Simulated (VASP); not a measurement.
Crystal: InB.

```
In B
1.0
     1.39218    0.80377    4.43434
    -1.39218    0.80377    4.43434
     0.00000   -1.60755    4.43434
In B
1 1
Direct
  0.00000 0.00000 0.00000
  0.50000 0.50000 0.50000
```

| Property | Result |
| --- | --- |
| Program | VASP 6.6.1 |
| Task | relaxation of cell and atoms |
| Functional | PBE |
| Potentials or basis | VASP PAW PBE potentials, release 64 (In_d, B) |
| Cutoff | 500 eV |
| k mesh | 6 × 6 × 6 |
| Occupations | gaussian, width 0.1 eV |
| Spin | no spin polarisation |

At the start: pressure 14.5 GPa; volume 14.89 Å³/atom.

Problem. How do energy, volume and symmetry change on relaxing?

Solution. Over 12 steps the energy falls by 720.3 meV/atom and the volume is 15.69 Å³/atom (+5.4 %); space group R-3m (No. 166, to 0.1 Å) before, Fm-3m (No. 225, to 0.1 Å).

The path:
```csv
step,energy change (eV),largest force (eV/Å),pressure (GPa),volume (Å³)
1,0.0000,0.0000,14.50,29.77
2,-0.3153,0.0000,-2.04,35.92
3,-0.3172,0.0000,-3.11,36.66
4,-0.5560,0.0000,-4.76,36.98
5,-1.2595,0.0000,-8.43,36.21
6,-1.4037,0.0000,1.22,31.07
7,-1.4023,0.0000,5.55,29.79
8,-1.4082,0.0000,2.84,30.54
9,-1.4031,0.0000,5.81,29.70
10,-1.4248,0.0000,3.98,30.18
11,-1.4386,0.0000,-1.36,31.83
12,-1.4406,0.0000,-0.05,31.38
```

Final structure:
```yaml
crystal:
  lattice:
    - [1.76630, 1.01977, 2.90326]
    - [-1.76630, 1.01977, 2.90326]
    - [0.00000, -2.03954, 2.90326]
  atoms:
    - { symbol: In, position: [0.00000, 0.00000, 0.00000] }
    - { symbol: B, position: [0.50000, 0.50000, 0.50000] }
```

Caveat: the k points lie up to 0.36 Å⁻¹ apart in the final cell, too coarse for converged energies and pressures of a metal; a cell axis changed by over 15 % at a fixed basis, so the end point is rough.

The PBE cell relaxation behind this (2 atoms in its input) took 4.7 min of wall time on one MPI rank of AMD EPYC (Zen 3). Launch command: `mpirun -np 1 vasp_std > vasp.out`. The host was shared with other jobs.
